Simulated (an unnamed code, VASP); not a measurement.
Ni2O: VASP beside the unnamed code

```
Ni O
1.0
     2.87355    0.00000    0.00000
     0.00000    2.87355    0.00000
     0.00000    0.00000    3.74702
Ni O
2 1
Direct
  0.00000 0.00000 0.00000
  0.50000 0.50000 0.50000
  0.50000 0.50000 0.00000
```

Alike in both runs: functional PBE; k mesh 16 × 16 × 12; occupations gaussian, width 0.1 eV; collinear spin.

The unnamed code relaxed the structure, and its values are those at the end. VASP's run is a single point on that final structure, the one shown.

|  | VASP | unnamed code |
| --- | --- | --- |
| version | VASP 6.6.1 | unnamed code |
| potentials or method | VASP PAW PBE potentials, release 64 (Ni, O) | scalar-relativistic, plane waves, PAW |
| plane-wave cutoff (eV) | 520 | 420 |
| valence electrons in the cell | 26 | 42 |

```tsv
	VASP	unnamed code	unnamed code less VASP
gap on the k mesh at the Fermi level (eV)	none	none	-
pressure (GPa)	0.4	0.0	-0.37
net moment per atom (μB)	0.33	0.34	+0.008
size of the moment on the site where the two differ most (μB)	0.62	0.63	+0.007
```

Site moments also hang on the region over which each program counts them. A gap of «none» marks a metal or a gap that the smearing closes. With one functional, cell and mesh, what is left measures potentials, basis and numerics. VASP's potentials hold 26 valence electrons a cell and the unnamed code's 42, so a difference there can come from the potentials and not from the codes.

Time and hardware:

- unnamed code: 184 s of wall time on 1 thread of an Intel Xeon 6975P-C (Granite Rapids), started by `dft run input.yaml --threads 1 --pin off --max-ram 2560MiB --backend cpu --events-out ev --progress --plain --runs-dir out`.

Each run was timed once on a host shared with other jobs, which can slow it. The unnamed code's time covers its whole relaxation, of 6 steps. The unnamed code was a development build. These times show the scale of the cost.
